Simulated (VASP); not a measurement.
# MgO (Fm-3m) in VASP: a series of runs

Runs on MgO. Level: PBEsol. Tasks: vibrations by perturbation theory.

Everything below comes from runs of VASP 6.6.1. Logs are shortened: lines on timing, memory, paths and dates and some standing lists are left out, and cuts for length are marked.

## 1. The cell of the first run

It takes space group Fm-3m (No. 225, cubic). The conventional cell has a = 4.242 Å, b = 4.242 Å, c = 4.242 Å, α = 90.00°, β = 90.00°, γ = 90.00°. Mg (site symmetry m-3m) has 6 O at 2.12 Å within 2.8 Å. O (site symmetry m-3m) has 6 Mg at 2.12 Å within 2.8 Å.

## 2. Vibrations by perturbation theory, PBEsol (9.54 Å³/atom)

Input file INCAR:

```
SYSTEM = MgO
PREC = Accurate ; ENCUT = 600
EDIFF = 1E-8 ; ISMEAR = 0
SIGMA = 0.01 ; LREAL = .False.
LASPH = .True. ; NELM = 120
ALGO = Normal ; ISIF = 2
LWAVE = .False. ; LCHARG = .False.
GGA = PS ; NBANDS = 11
IBRION = 8 ; NSW = 1
LEPSILON = .True. ; GGA_COMPAT = .False.
```

Input file KPOINTS:

```
Automatic mesh
0
Gamma
  10 10 10
  0 0 0
```

Input file POSCAR:

```
MgO
1.0
    0.0000000000      2.1210538485      2.1210538485
    2.1210538485      0.0000000000      2.1210538485
    2.1210538485      2.1210538485      0.0000000000
Mg O
1 1
Direct
    0.0000000000      0.0000000000      0.0000000000
    0.5000000000      0.5000000000      0.5000000000
```

Potentials or basis: VASP PAW PBE potentials, release 64 (Mg, O).

Command:

```sh
$ cat potpaw_PBE.64/Mg/POTCAR potpaw_PBE.64/O/POTCAR > POTCAR
$ mpirun -np 1 vasp_std > vasp.out
```

OUTCAR:

```text
SYSTEM = MgO
   PREC = Accurate
   ENCUT = 600
   EDIFF = 1E-8
   ISMEAR = 0
   LREAL = .False.
   LASPH = .True.
   NELM = 120
   ISIF = 2
   GGA = PS
   IBRION = 8
   NSW = 1
   LEPSILON = .True.

 ion  position               nearest neighbor table
   1  0.000  0.000  0.000-   2 2.12   2 2.12   2 2.12   2 2.12   2 2.12   2 2.12
   2  0.500  0.500  0.500-   1 2.12   1 2.12   1 2.12   1 2.12   1 2.12   1 2.12

  LATTYP: Found a face centered cubic cell.
 ALAT       =     4.2421076970

  Lattice vectors:

 A1 = (   0.0000000000,   2.1210538485,   2.1210538485)
 A2 = (   2.1210538485,   0.0000000000,   2.1210538485)
 A3 = (   2.1210538485,   2.1210538485,   0.0000000000)

Analysis of symmetry for initial positions (statically):
=====================================================================
 Subroutine PRICEL returns:
 Original cell was already a primitive cell.

 Routine SETGRP: Setting up the symmetry group for a
 face centered cubic supercell.

 Subroutine GETGRP returns: Found 48 space group operations
 (whereof 48 operations were pure point group operations)
 out of a pool of 48 trial point group operations.

The static configuration has the point symmetry O_h .

Analysis of symmetry for dynamics (positions and initial velocities):
=====================================================================
 Subroutine PRICEL returns:
 Original cell was already a primitive cell.

 Routine SETGRP: Setting up the symmetry group for a
 face centered cubic supercell.

 Subroutine GETGRP returns: Found 48 space group operations
 (whereof 48 operations were pure point group operations)
 out of a pool of 48 trial point group operations.

The dynamic configuration has the point symmetry O_h .

 Subroutine INISYM returns: Found 48 space group operations
 (whereof 48 operations are pure point group operations),
 and found     1 'primitive' translations

----------------------------------------------------------------------------------------

                                     Primitive cell

  volume of cell :      19.0847

  direct lattice vectors                    reciprocal lattice vectors
     0.000000000  2.121053848  2.121053848    -0.235731875  0.235731875  0.235731875
     2.121053848  0.000000000  2.121053848     0.235731875 -0.235731875  0.235731875
     2.121053848  2.121053848  0.000000000     0.235731875  0.235731875 -0.235731875

  length of vectors
     2.999623119  2.999623119  2.999623119     0.408299584  0.408299584  0.408299584

  position of ions in fractional coordinates (direct lattice)
     0.000000000  0.000000000  0.000000000
     0.500000000  0.500000000  0.500000000

  ion indices of the primitive-cell ions
   primitive index   ion index
                 1           1
                 2           2

----------------------------------------------------------------------------------------

 KPOINTS: Automatic mesh

Automatic generation of k-mesh.
 Grid dimensions read from file:
 generate k-points for:   10   10   10

 Generating k-lattice:

  Cartesian coordinates                     Fractional coordinates (reciprocal lattice)
    -0.023573187  0.023573187  0.023573187     0.100000000  0.000000000  0.000000000
     0.023573187 -0.023573187  0.023573187     0.000000000  0.100000000  0.000000000
     0.023573187  0.023573187 -0.023573187     0.000000000  0.000000000  0.100000000

  Length of vectors
     0.040829958  0.040829958  0.040829958

  Shift w.r.t. Gamma in fractional coordinates (k-lattice)
     0.000000000  0.000000000  0.000000000

 Subroutine IBZKPT returns following result:
 ===========================================

[... 444 lines left out ...]
  energy-cutoff  :      600.00
  volume of cell :       19.08
      direct lattice vectors                 reciprocal lattice vectors
     0.000000000  2.121053848  2.121053848    -0.235731875  0.235731875  0.235731875
     2.121053848  0.000000000  2.121053848     0.235731875 -0.235731875  0.235731875
     2.121053848  2.121053848  0.000000000     0.235731875  0.235731875 -0.235731875

 POSITION                                       TOTAL-FORCE (eV/Angst)
 -----------------------------------------------------------------------------------
      0.00000      0.00000      0.00000         0.000000      0.000000     -0.000000
      2.12105      2.12105      2.12105         0.000000      0.000000      0.000000
 -----------------------------------------------------------------------------------
    total drift:                               -0.000000     -0.000000      0.000000

  FREE ENERGIE OF THE ION-ELECTRON SYSTEM (eV)
  ---------------------------------------------------
  free  energy   TOTEN  =       -12.5109666339 eV

  energy  without entropy=      -12.5109666339  energy(sigma->0) =      -12.51096663

 HEAD OF MICROSCOPIC STATIC DIELECTRIC TENSOR (INDEPENDENT PARTICLE, excluding Hartree and local field effects)
 ------------------------------------------------------
           3.281767     0.000000    -0.000000
           0.000000     3.281767     0.000000
          -0.000000     0.000000     3.281767
 ------------------------------------------------------

 Free energy of the ion-electron system (eV)
  ---------------------------------------------------
  ---------------------------------------------------
  free energy    TOTEN  =        -0.12612748 eV

  energy without entropy =       -0.12612748

------------------------ aborting loop because EDIFF is reached ----------------------------------------

--------------------------------------- Ionic step        2  -------------------------------------------

------------------------ aborting loop because EDIFF is reached ----------------------------------------

--------------------------------------- Ionic step        3  -------------------------------------------

------------------------ aborting loop because EDIFF is reached ----------------------------------------

 PIEZOELECTRIC TENSOR FIELD DIRECTION 3  (e Angst)
 -----------------------------------------------------------------------------
    -0.00015  0.00000  0.00000           ( -0.00001  0.00000  0.00000)
     0.00000 -0.00015 -0.00000           (  0.00000 -0.00001  0.00000)
     0.00000  0.00000 -0.00018           (  0.00000  0.00000 -0.00001)

 PIEZOELECTRIC TENSOR FIELD DIRECTION 3  (C/m^2)
 -----------------------------------------------------------------------------
    -0.00013  0.00000  0.00000
     0.00000 -0.00013 -0.00000
     0.00000  0.00000 -0.00015

--------------------------------------- Ionic step        4  -------------------------------------------

------------------------ aborting loop because EDIFF is reached ----------------------------------------

[... ionic steps 5 to 6 ...]

--------------------------------------- Ionic step        7  -------------------------------------------

 Free energy of the ion-electron system (eV)
  ---------------------------------------------------
  ---------------------------------------------------
  free energy    TOTEN  =        -0.35796753 eV

  energy without entropy =       -0.35796753

------------------------ aborting loop because EDIFF is reached ----------------------------------------

 INTERNAL STRAIN TENSOR  FOR ION    2  DIRECTION 1   (eV/Angst):
 -----------------------------------------------------------------------------
    -0.00480  0.00000  0.00000
     0.00000  0.00711  0.00000
     0.00000  0.00000  0.00711

 MACROSCOPIC STATIC DIELECTRIC TENSOR (including local field effects in DFT)
 ------------------------------------------------------
           3.194375    -0.000000     0.000000
          -0.000000     3.194375     0.000000
           0.000000     0.000000     3.194375
 ------------------------------------------------------

 PIEZOELECTRIC TENSOR (including local field effects)  for field in x, y, z        (e  Angst)
          XX          YY          ZZ          XY          YZ          ZX
  --------------------------------------------------------------------------------
  x     0.00000     0.00000     0.00000     0.00000     0.00000     0.00000
  y     0.00000     0.00000     0.00000     0.00000     0.00000     0.00000
  z     0.00000     0.00000     0.00000     0.00000     0.00000     0.00000

 PIEZOELECTRIC TENSOR (including local field effects)  for field in x, y, z        (C/m^2)
          XX          YY          ZZ          XY          YZ          ZX
  --------------------------------------------------------------------------------
  x     0.00000     0.00000     0.00000     0.00000     0.00000     0.00000
  y     0.00000     0.00000     0.00000     0.00000     0.00000     0.00000
  z     0.00000     0.00000     0.00000     0.00000     0.00000     0.00000

 BORN EFFECTIVE CHARGES (including local field effects) (in |e|, cummulative output)
 ---------------------------------------------------------------------------------
 ion    1
    1     1.97479     0.00000     0.00000
    2    -0.00000     1.97479     0.00000
    3     0.00000     0.00000     1.97479
 ion    2
    1    -1.97479    -0.00000     0.00000
    2     0.00000    -1.97479    -0.00000
    3    -0.00000     0.00000    -1.97479

 INTERNAL STRAIN TENSOR FOR ION    2 for displacements in x,y,z  (eV/Angst):
          X           Y           Z          XY          YZ          ZX
  --------------------------------------------------------------------------------
  x     0.00000     0.00000     0.00000     0.00000     0.00000     0.00000
  y     0.00000     0.00000     0.00000     0.00000     0.00000     0.00000
  z     0.00000     0.00000     0.00000     0.00000     0.00000     0.00000

 SECOND DERIVATIVES (NOT SYMMETRIZED)
 ------------------------------------
               1X          1Y          1Z          2X          2Y          2Z
  1X    -4.878425    0.000000    0.000000    4.878425    0.000000    0.000000
  1Y     0.000000   -4.878425    0.000000    0.000000    4.878425    0.000000
  1Z     0.000000    0.000000   -4.878425    0.000000    0.000000    4.878425
  2X     4.899709    0.000000    0.000000   -4.899709    0.000000    0.000000
  2Y     0.000000    4.899709    0.000000    0.000000   -4.899709    0.000000
  2Z     0.000000    0.000000    4.899709    0.000000    0.000000   -4.899709

 Eigenvectors and eigenvalues of the dynamical matrix
 ----------------------------------------------------

   1 f  =   11.130970 THz    69.937945 2PiTHz  371.289180 cm-1    46.033971 meV
             X         Y         Z           dx          dy          dz
      0.000000  0.000000  0.000000     0.000000    0.629231    0.000000
      2.121054  2.121054  2.121054     0.000000   -0.777218    0.000000
[... 21 lines left out ...]
   6 f/i=    0.011849 THz     0.074449 2PiTHz    0.395236 cm-1     0.049003 meV
             X         Y         Z           dx          dy          dz
      0.000000  0.000000  0.000000     0.000000    0.000000    0.777218
      2.121054  2.121054  2.121054     0.000000    0.000000    0.629231

--------------------------------------------------------------------------------------------------------

 MACROSCOPIC STATIC DIELECTRIC TENSOR IONIC CONTRIBUTION
 ------------------------------------------------------
           7.563064    -0.000000    -0.000000
          -0.000000     7.563064     0.000000
          -0.000000     0.000000     7.563064
 ------------------------------------------------------

 ELASTIC MODULI CONTR FROM IONIC RELAXATION (kBar)
 Direction    XX          YY          ZZ          XY          YZ          ZX
 --------------------------------------------------------------------------------
 XX           0.0000      0.0000      0.0000      0.0000      0.0000      0.0000
 YY           0.0000      0.0000      0.0000      0.0000      0.0000      0.0000
 ZZ           0.0000      0.0000      0.0000      0.0000      0.0000      0.0000
 XY           0.0000      0.0000      0.0000      0.0000      0.0000      0.0000
 YZ           0.0000      0.0000      0.0000      0.0000      0.0000      0.0000
 ZX           0.0000      0.0000      0.0000      0.0000      0.0000      0.0000
 --------------------------------------------------------------------------------

 PIEZOELECTRIC TENSOR IONIC CONTR  for field in x, y, z        (C/m^2)
          XX          YY          ZZ          XY          YZ          ZX
  --------------------------------------------------------------------------------
  x     0.00000     0.00000     0.00000     0.00000     0.00000     0.00000
  y     0.00000     0.00000     0.00000     0.00000     0.00000     0.00000
  z     0.00000     0.00000     0.00000     0.00000     0.00000     0.00000
```

Wall time 2.2 min (1 thread of Intel Xeon 8481C, shared host); peak memory 0.21 GiB.

Results:

- Electronic dielectric tensor (diagonal): 3.19
- Born charges (mean of the diagonal): Mg +1.97; O -1.97 e
- Highest phonon frequency at Γ, LO-TO splitting left out: 371 cm⁻¹

Phonon frequencies in cm⁻¹ (negative: imaginary):
```tsv
q point	frequencies
(0.000, 0.000, 0.000)	0 0 0 371 371 371
```

Electronic dielectric tensor:
```
3.19 0.00 0.00
0.00 3.19 0.00
0.00 0.00 3.19
```

Born effective charge tensors (e):
atom 1, Mg
```
1.97 0.00 0.00
0.00 1.97 0.00
0.00 0.00 1.97
```
atom 2, O
```
-1.97  0.00  0.00
 0.00 -1.97  0.00
 0.00  0.00 -1.97
```

Caveat: the cell stands under pressure or tension, which shifts response properties; the PAW data sets were made with another functional, which shifts forces and pressure a little.

## 3. Vibrations by perturbation theory, PBEsol

This run uses another cell than the first one, of 9.36 Å³/atom.

Input file INCAR:

```
SYSTEM = MgO
ALGO = Normal ; EDIFF = 1E-8
ENCUT = 600 ; GGA = PS
GGA_COMPAT = .FALSE. ; IBRION = 8
ISIF = 2 ; ISMEAR = 0
LASPH = .TRUE. ; LCHARG = .TRUE.
LEPSILON = .TRUE. ; LREAL = .FALSE.
LWAVE = .FALSE. ; NBANDS = 11
NELM = 120 ; NSW = 1
PREC = Accurate ; SIGMA = 0.01
```

Input file KPOINTS:

```
k-points
0
G
  10 10 10
  0 0 0
```

Input file POSCAR:

```
MgO
1.0
    0.0000000000      2.1070991429      2.1070991429
    2.1070991429      0.0000000000      2.1070991429
    2.1070991429      2.1070991429      0.0000000000
Mg O
1 1
Direct
    0.0000000000      0.0000000000      0.0000000000
    0.5000000000      0.5000000000      0.5000000000
```

Potentials or basis: VASP PAW PBE potentials, release 64 (Mg, O).

Command:

```sh
$ cat potpaw_PBE.64/Mg/POTCAR potpaw_PBE.64/O/POTCAR > POTCAR
$ mpirun -np 1 vasp_std > vasp.out
```

OUTCAR:

```text
SYSTEM = MgO
   EDIFF = 1E-8
   ENCUT = 600
   GGA = PS
   IBRION = 8
   ISIF = 2
   ISMEAR = 0
   LASPH = .TRUE.
   LEPSILON = .TRUE.
   LREAL = .FALSE.
   NELM = 120
   NSW = 1
   PREC = Accurate

 ion  position               nearest neighbor table
   1  0.000  0.000  0.000-   2 2.11   2 2.11   2 2.11   2 2.11   2 2.11   2 2.11
   2  0.500  0.500  0.500-   1 2.11   1 2.11   1 2.11   1 2.11   1 2.11   1 2.11

  LATTYP: Found a face centered cubic cell.
 ALAT       =     4.2141982858

  Lattice vectors:

 A1 = (   0.0000000000,   2.1070991429,   2.1070991429)
 A2 = (   2.1070991429,   0.0000000000,   2.1070991429)
 A3 = (   2.1070991429,   2.1070991429,   0.0000000000)

Analysis of symmetry for initial positions (statically):
[... 638 lines left out ...]
  z     0.00000     0.00000     0.00000     0.00000     0.00000     0.00000

 SECOND DERIVATIVES (NOT SYMMETRIZED)
 ------------------------------------
               1X          1Y          1Z          2X          2Y          2Z
  1X    -5.384425    0.000000    0.000000    5.384425    0.000000    0.000000
  1Y     0.000000   -5.384425    0.000000    0.000000    5.384425    0.000000
  1Z     0.000000    0.000000   -5.384425    0.000000    0.000000    5.384425
  2X     5.408067    0.000000    0.000000   -5.408067    0.000000    0.000000
  2Y     0.000000    5.408067    0.000000    0.000000   -5.408067    0.000000
  2Z     0.000000    0.000000    5.408067    0.000000    0.000000   -5.408067

 Eigenvectors and eigenvalues of the dynamical matrix
 ----------------------------------------------------

   1 f  =   11.694092 THz    73.476145 2PiTHz  390.072914 cm-1    48.362856 meV
             X         Y         Z           dx          dy          dz
      0.000000  0.000000  0.000000     0.000000    0.629226    0.000000
      2.107099  2.107099  2.107099     0.000000   -0.777223    0.000000
[... 21 lines left out ...]
   6 f/i=    0.012528 THz     0.078718 2PiTHz    0.417899 cm-1     0.051813 meV
             X         Y         Z           dx          dy          dz
      0.000000  0.000000  0.000000     0.000000    0.000000    0.777223
      2.107099  2.107099  2.107099     0.000000    0.000000    0.629226

--------------------------------------------------------------------------------------------------------

 MACROSCOPIC STATIC DIELECTRIC TENSOR IONIC CONTRIBUTION
 ------------------------------------------------------
           6.930499     0.000000    -0.000000
           0.000000     6.930499    -0.000000
          -0.000000    -0.000000     6.930499
 ------------------------------------------------------

 ELASTIC MODULI CONTR FROM IONIC RELAXATION (kBar)
 Direction    XX          YY          ZZ          XY          YZ          ZX
 --------------------------------------------------------------------------------
 XX           0.0000      0.0000      0.0000      0.0000      0.0000      0.0000
 YY           0.0000      0.0000      0.0000      0.0000      0.0000      0.0000
 ZZ           0.0000      0.0000      0.0000      0.0000      0.0000      0.0000
 XY           0.0000      0.0000      0.0000      0.0000      0.0000      0.0000
 YZ           0.0000      0.0000      0.0000      0.0000      0.0000      0.0000
 ZX           0.0000      0.0000      0.0000      0.0000      0.0000      0.0000
 --------------------------------------------------------------------------------

 PIEZOELECTRIC TENSOR IONIC CONTR  for field in x, y, z        (C/m^2)
          XX          YY          ZZ          XY          YZ          ZX
  --------------------------------------------------------------------------------
  x     0.00000     0.00000     0.00000     0.00000     0.00000     0.00000
  y     0.00000     0.00000     0.00000     0.00000     0.00000     0.00000
  z     0.00000     0.00000     0.00000     0.00000     0.00000     0.00000
```

Run time: 1.9 min. Hardware: 1 thread of Intel Xeon 8481C, shared host; peak memory 0.21 GiB.

What came out:

| Property | Result |
| --- | --- |
| Electronic dielectric tensor (diagonal) | 3.17 |
| Born charges (mean of the diagonal) | Mg +1.97; O -1.97 e |
| Highest phonon frequency at Γ, LO-TO splitting left out | 390 cm⁻¹ |

Phonon frequencies in cm⁻¹ (negative: imaginary):
| q point | frequencies |
| --- | --- |
| (0.000, 0.000, 0.000) | 0 0 0 390 390 390 |

Electronic dielectric tensor:
```
3.17 0.00 0.00
0.00 3.17 0.00
0.00 0.00 3.17
```

Born effective charge tensors (e):
atom 1, Mg
```
1.97 0.00 0.00
0.00 1.97 0.00
0.00 0.00 1.97
```
atom 2, O
```
-1.97  0.00  0.00
 0.00 -1.97  0.00
 0.00  0.00 -1.97
```

Caveat: the PAW data sets were made with another functional, which shifts forces and pressure a little.
